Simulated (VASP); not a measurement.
# Dy3Be2Se (P6/mmm) in VASP: notebook

The runs below take Dy3Be2Se through single point, with PBE.

Everything below comes from runs of VASP 6.6.1. Logs are shortened: lines on timing, memory, paths and dates and some standing lists are left out, and cuts for length are marked.

### 1 The cell of the first run

The structure is hexagonal, space group P6/mmm (No. 191). The conventional cell has a = 5.590 Å, b = 5.590 Å, c = 4.418 Å, α = 90.00°, β = 90.00°, γ = 120.00°. Within 3.6 Å of Dy (site symmetry mmm) lie 4 Be at 2.74 Å and 4 Dy at 2.79 Å and 4 Se at 3.56 Å. Be (site symmetry -6m2) has 6 Dy at 2.74 Å and 3 Se at 3.23 Å and 3 Be at 3.23 Å within 3.6 Å. Se (site symmetry 6/mmm) has 6 Be at 3.23 Å and 12 Dy at 3.56 Å within 4.2 Å.

The cell was generated, and may not be a known phase.

### 2 Single point, PBE

INCAR reads:

```
SYSTEM = Dy3Be2Se
PREC     = Accurate       ! precision mode
ENCUT    = 600            ! plane-wave cutoff, eV
EDIFF    = 1E-6           ! SCF threshold, eV
ISMEAR   = 0              ! smearing method
SIGMA    = 0.1            ! smearing width, eV
LREAL    = .FALSE.        ! projectors in reciprocal space
LASPH    = .TRUE.         ! aspherical terms in the spheres
NELM     = 200            ! most SCF steps
ALGO     = Normal         ! electronic algorithm
ISIF     = 2              ! what is computed and relaxed
LWAVE    = .FALSE.        ! write WAVECAR
LCHARG   = .FALSE.        ! write CHGCAR
GGA      = PE             ! functional
NBANDS   = 28             ! bands
GGA_COMPAT= .FALSE.      
LMAXMIX  = 6              ! l up to which the mixer works
```

KPOINTS reads:

```
regular mesh
0
G
  6 6 4
  0 0 0
```

POSCAR reads:

```
Dy3Be2Se
1.0
    5.5899763800      0.0000000000      0.0000000000
   -2.7949881900      4.8410615600      0.0000000000
    0.0000000000      0.0000000000      4.4178575100
Dy Be Se
3 2 1
Direct
    0.5000000000      0.0000000000      0.5000000000
    0.0000000000      0.5000000000      0.5000000000
    0.5000000000      0.5000000000      0.5000000000
    0.3333333300      0.6666666700      0.0000000000
    0.6666666700      0.3333333300      0.0000000000
    0.0000000000      0.0000000000      0.0000000000
```

Potentials or basis: VASP PAW PBE potentials, release 64 (Dy_3, Be, Se), 4f in core.

The run is started by

```console
> cat potpaw_PBE.64/Dy_3/POTCAR potpaw_PBE.64/Be/POTCAR potpaw_PBE.64/Se/POTCAR > POTCAR
> mpirun -np 1 vasp_std > vasp.out
```

OUTCAR:

```text
SYSTEM = Dy3Be2Se
   PREC = Accurate
   ENCUT = 600
   EDIFF = 1E-6
   ISMEAR = 0
   LREAL = .FALSE.
   LASPH = .TRUE.
   NELM = 200
   ISIF = 2
   GGA = PE

 ion  position               nearest neighbor table
   1  0.500  0.000  0.500-   4 2.74   5 2.74   4 2.74   5 2.74   2 2.79   3 2.79   3 2.79   2 2.79

   2  0.000  0.500  0.500-   4 2.74   5 2.74   4 2.74   5 2.74   3 2.79   3 2.79   1 2.79   1 2.79

   3  0.500  0.500  0.500-   4 2.74   5 2.74   4 2.74   5 2.74   2 2.79   2 2.79   1 2.79   1 2.79

   4  0.333  0.667  0.000-   2 2.74   2 2.74   1 2.74   1 2.74   3 2.74   3 2.74
   5  0.667  0.333  0.000-   2 2.74   2 2.74   1 2.74   1 2.74   3 2.74   3 2.74
   6  0.000  0.000  0.000-

  LATTYP: Found a hexagonal cell.
 ALAT       =     5.5899763800
 C/A-ratio  =     0.7903177419

  Lattice vectors:

 A1 = (   5.5899763800,   0.0000000000,   0.0000000000)
 A2 = (  -2.7949881900,   4.8410615600,   0.0000000000)
 A3 = (   0.0000000000,   0.0000000000,   4.4178575100)

Analysis of symmetry for initial positions (statically):
=====================================================================
 Subroutine PRICEL returns:
 Original cell was already a primitive cell.

 Routine SETGRP: Setting up the symmetry group for a
 hexagonal supercell.

 Subroutine GETGRP returns: Found 24 space group operations
 (whereof 24 operations were pure point group operations)
 out of a pool of 24 trial point group operations.

The static configuration has the point symmetry D_6h.

Analysis of symmetry for dynamics (positions and initial velocities):
=====================================================================
 Subroutine PRICEL returns:
 Original cell was already a primitive cell.

 Routine SETGRP: Setting up the symmetry group for a
 hexagonal supercell.

 Subroutine GETGRP returns: Found 24 space group operations
 (whereof 24 operations were pure point group operations)
 out of a pool of 24 trial point group operations.

The dynamic configuration has the point symmetry D_6h.

 Subroutine INISYM returns: Found 24 space group operations
 (whereof 24 operations are pure point group operations),
 and found     1 'primitive' translations

----------------------------------------------------------------------------------------

                                     Primitive cell

  volume of cell :     119.5535

  direct lattice vectors                    reciprocal lattice vectors
     5.589976380  0.000000000  0.000000000     0.178891632  0.103283132  0.000000000
    -2.794988190  4.841061560  0.000000000     0.000000000  0.206566264  0.000000000
     0.000000000  0.000000000  4.417857510     0.000000000  0.000000000  0.226354064
[... 94 lines left out ...]
   ISIF   =      2    stress and relaxation
   ISYM   =      2    0-nonsym 1-usesym 2-fastsym
   POTIM  = 0.5000    time-step for ionic-motion
   TEBEG  =    0.0;   TEEND  =   0.0 temperature during run
   PSTRESS=    0.0 pullay stress
   NELECT =      37.0000    total number of electrons
   NUPDOWN=      -1.0000    fix difference up-down
   EMIN   =  10.00;   EMAX   =-10.00  energy-range for DOS
   EFERMI =   0.00;   METHOD = LEGACY
   ISMEAR =     0;   SIGMA  =   0.10  broadening in eV -4-tet -1-fermi 0-gaus
   EFERMI_NEDOS =   21; number of points for ismear=-14 and -15
   IALGO  =     38    algorithm
   IMIX   =      4    mixing-type and parameters
     AMIX     =   0.40;   BMIX     =  1.00
     AMIX_MAG =   1.60;   BMIX_MAG =  1.00
  volume/ion in A,a.u.               =      19.93       134.46
  Fermi-wavevector in a.u.,A,eV,Ry     =   1.107358  2.092603 16.684026  1.226241
  Thomas-Fermi vector in A             =   2.243871
   LORBIT       =      0    0 simple, 1 ext, 2 COOP (PROOUT), +10 PAW based schemes
   GGA     = PE    functional components
   LHFCALC =     F    Hartree Fock is set to
   AEXX    =    0.0000 exact exchange contribution
   IVDW    =     0    specifies the selected vdW correction
   LEPSILON=     F    determine dielectric tensor
   LRPA    =     F    only Hartree local field effects (RPA)
 non-spin polarized calculation
 Gauss-broadening in eV      SIGMA  =   0.10
  energy-cutoff  :      600.00
  volume of cell :      119.55
 maximum number of plane-waves:      4016
 NGX is ok and might be reduce to    48
   NGX = 23   NGY = 23   NGZ = 17

 number of electron      37.0000004 magnetization

 Free energy of the ion-electron system (eV)
  ---------------------------------------------------
  ext. energy  EPLUGINS =         0.00000000
  ---------------------------------------------------
  free energy    TOTEN  =       -19.97983767 eV

  energy without entropy =      -19.94718124  energy(sigma->0) =      -19.96350946

 E-fermi :   4.4664     XC(G=0): -10.3607

 val. band max:        4.4371395418   @ k =   0.1667   0.1667   0.2500
 cond. band min:       4.4845028574   @ k =   0.3333   0.1667   0.2500
 fundamental gap:      0.0473633156
 Fermi energy:         4.4663936855

 k-point     1 :       0.0000    0.0000    0.0000
  band No.  band energies     occupation
      1     -20.5546      2.00000
      2     -19.4301      2.00000
      3     -19.4301      2.00000
      4     -18.7008      2.00000
      5     -18.1242      2.00000
      6     -18.1242      2.00000
[... 640 lines left out ...]
     27       7.6690      0.00000
     28       8.3092      0.00000

------------------------ aborting loop because EDIFF is reached ----------------------------------------

  FORCE on cell =-STRESS in cart. coord.  units (eV):
  Direction    XX          YY          ZZ          XY          YZ          ZX
  --------------------------------------------------------------------------------------
  -------------------------------------------------------------------------------------
  Total       14.1813234     14.1813235      0.1343921      0.0000000     -0.0000000      0.0000000
  in kB      190.0487691    190.0487698      1.8010345      0.0000000     -0.0000000      0.0000000
  external PRESSURE =     127.2995244 kB  Pullay stress =       0.0000000 kB

 VOLUME and BASIS-vectors are now :
 -----------------------------------------------------------------------------
  energy-cutoff  :      600.00
  volume of cell :      119.55
      direct lattice vectors                 reciprocal lattice vectors
     5.589976380  0.000000000  0.000000000     0.178891632  0.103283132  0.000000000
    -2.794988190  4.841061560  0.000000000     0.000000000  0.206566264  0.000000000
     0.000000000  0.000000000  4.417857510     0.000000000  0.000000000  0.226354064

 POSITION                                       TOTAL-FORCE (eV/Angst)
 -----------------------------------------------------------------------------------
      2.79499      0.00000      2.20893        -0.000000     -0.000000      0.000000
     -1.39749      2.42053      2.20893        -0.000000     -0.000000      0.000000
      1.39749      2.42053      2.20893        -0.000000     -0.000000      0.000000
     -0.00000      3.22737      0.00000         0.000000     -0.000000      0.000000
      2.79499      1.61369      0.00000        -0.000000      0.000000      0.000000
      0.00000      0.00000      0.00000        -0.000000     -0.000000      0.000000
 -----------------------------------------------------------------------------------
    total drift:                               -0.000000     -0.000000     -0.000000

  FREE ENERGIE OF THE ION-ELECTRON SYSTEM (eV)
  ---------------------------------------------------
  free  energy   TOTEN  =       -19.9798376734 eV

  energy  without entropy=      -19.9471812370  energy(sigma->0) =      -19.96350946
```

It took 90 s on 1 thread of AMD EPYC 7R13 (Zen 3), shared host; peak memory 0.29 GiB.

What came out:

| Property | Result |
| --- | --- |
| Free energy | -19.9798 eV |
| Pressure | 12.7 GPa |
| Band gap on the k mesh | zero (an odd number of electrons rules out a gap without spin polarisation) |

Stress tensor (GPa, compression positive):
```
19.00  0.00  0.00
 0.00 19.00  0.00
 0.00  0.00  0.18
```

Caveat: the stress differs along the axes, from 0 to 19 GPa; spin-orbit coupling is left out, which moves the levels of the heavy elements; the 4f electrons are frozen in the core, so they carry no moment and show no levels; the run has no spin polarisation.

### 3 Single point, PBE

This run uses another cell than the first one, of 25.22 Å³/atom.

INCAR reads:

```
SYSTEM = Dy3Be2Se
PREC = Accurate
ENCUT = 600
EDIFF = 1E-6
ISMEAR = 0
SIGMA = 0.1
LREAL = .False.
LASPH = .True.
NELM = 200
ALGO = Normal
ISIF = 2
LWAVE = .False.
LCHARG = .True.
GGA = PE
LELF = .True.
LVHAR = .True.
NBANDS = 28
GGA_COMPAT = .False.
LMAXMIX = 6
```

KPOINTS reads:

```
regular mesh
0
Gamma
  6 6 4
  0 0 0
```

POSCAR reads:

```
Dy3Be2Se
1.0
    6.6614947991      0.0000000000      0.0000000000
   -3.3307473995      5.7690237232      0.0000000000
    0.0000000000      0.0000000000      3.9373605951
Dy Be Se
3 2 1
Direct
    0.5000000000      0.0000000000      0.5000000000
    0.0000000000      0.5000000000      0.5000000000
    0.5000000000      0.5000000000      0.5000000000
    0.3333333333      0.6666666667      0.0000000000
    0.6666666667      0.3333333333      0.0000000000
    0.0000000000      0.0000000000      0.0000000000
```

Potentials or basis: VASP PAW PBE potentials, release 64 (Dy_3, Be, Se), 4f in core.

The run is started by

```console
> cat potpaw_PBE.64/Dy_3/POTCAR potpaw_PBE.64/Be/POTCAR potpaw_PBE.64/Se/POTCAR > POTCAR
> mpirun -np 1 vasp_std > vasp.out
```

OUTCAR:

```text
SYSTEM = Dy3Be2Se
   PREC = Accurate
   ENCUT = 600
   EDIFF = 1E-6
   ISMEAR = 0
   LREAL = .False.
   LASPH = .True.
   NELM = 200
   ISIF = 2
   GGA = PE

 ion  position               nearest neighbor table
   1  0.500  0.000  0.500-   4 2.75   5 2.75   4 2.75   5 2.75   3 3.33   3 3.33   2 3.33   2 3.33

   2  0.000  0.500  0.500-   4 2.75   5 2.75   4 2.75   5 2.75   3 3.33   3 3.33   1 3.33   1 3.33

   3  0.500  0.500  0.500-   4 2.75   5 2.75   4 2.75   5 2.75   1 3.33   1 3.33   2 3.33   2 3.33

   4  0.333  0.667  0.000-   1 2.75   1 2.75   2 2.75   2 2.75   3 2.75   3 2.75
   5  0.667  0.333  0.000-   1 2.75   1 2.75   2 2.75   2 2.75   3 2.75   3 2.75
   6  0.000  0.000  0.000-
[... 854 lines left out ...]
  Total        0.2416336      0.2416336      0.1733330      0.0000000      0.0000000     -0.0000000
  in kB        2.5585194      2.5585194      1.8353235      0.0000000      0.0000000     -0.0000000
  external PRESSURE =       2.3174541 kB  Pullay stress =       0.0000000 kB

 VOLUME and BASIS-vectors are now :
 -----------------------------------------------------------------------------
  energy-cutoff  :      600.00
  volume of cell :      151.31
      direct lattice vectors                 reciprocal lattice vectors
     6.661494799  0.000000000  0.000000000     0.150116457  0.086669777  0.000000000
    -3.330747399  5.769023723  0.000000000     0.000000000  0.173339554  0.000000000
     0.000000000  0.000000000  3.937360595     0.000000000  0.000000000  0.253977246

 POSITION                                       TOTAL-FORCE (eV/Angst)
 -----------------------------------------------------------------------------------
      3.33075      0.00000      1.96868        -0.000000      0.000000      0.000000
     -1.66537      2.88451      1.96868        -0.000000      0.000000      0.000000
      1.66537      2.88451      1.96868        -0.000000      0.000000      0.000000
     -0.00000      3.84602      0.00000         0.000000      0.000000      0.000000
      3.33075      1.92301      0.00000        -0.000000      0.000000      0.000000
      0.00000      0.00000      0.00000        -0.000000      0.000000      0.000000
 -----------------------------------------------------------------------------------
    total drift:                                0.000000      0.000000      0.000000

  FREE ENERGIE OF THE ION-ELECTRON SYSTEM (eV)
  ---------------------------------------------------
  free  energy   TOTEN  =       -22.3914878908 eV

  energy  without entropy=      -22.3633500756  energy(sigma->0) =      -22.37741898
```

stdout:

```text
POSCAR found type information on POSCAR DyBeSe
 POSCAR found :  3 types and       6 ions
 scaLAPACK will be used
 LDA part: xc-table for (Slater+PW92), standard interpolation
 POSCAR, INCAR and KPOINTS ok, starting setup
 FFT: planning ... GRIDC
 FFT: planning ... GRID_SOFT
 FFT: planning ... GRID
 WAVECAR not read
 entering main loop
```

It took 1.8 min on 1 thread of AMD EPYC 7R13 (Zen 3), shared host; peak memory 0.32 GiB.

Results:

* Free energy: -22.3915 eV
* Pressure: 0.2 GPa
* Band gap on the k mesh: zero (an odd number of electrons rules out a gap without spin polarisation)

Caveat: the k points lie up to 0.40 Å⁻¹ apart, too coarse for converged energies and pressures of a metal; spin-orbit coupling is left out, which moves the levels of the heavy elements; the 4f electrons are frozen in the core, so they carry no moment and show no levels; the run has no spin polarisation. Spin polarisation is off, so any magnetic state and its effect on volume and gap are missing.

The gap in the log of VASP goes by the Fermi energy; the results here count the filled bands.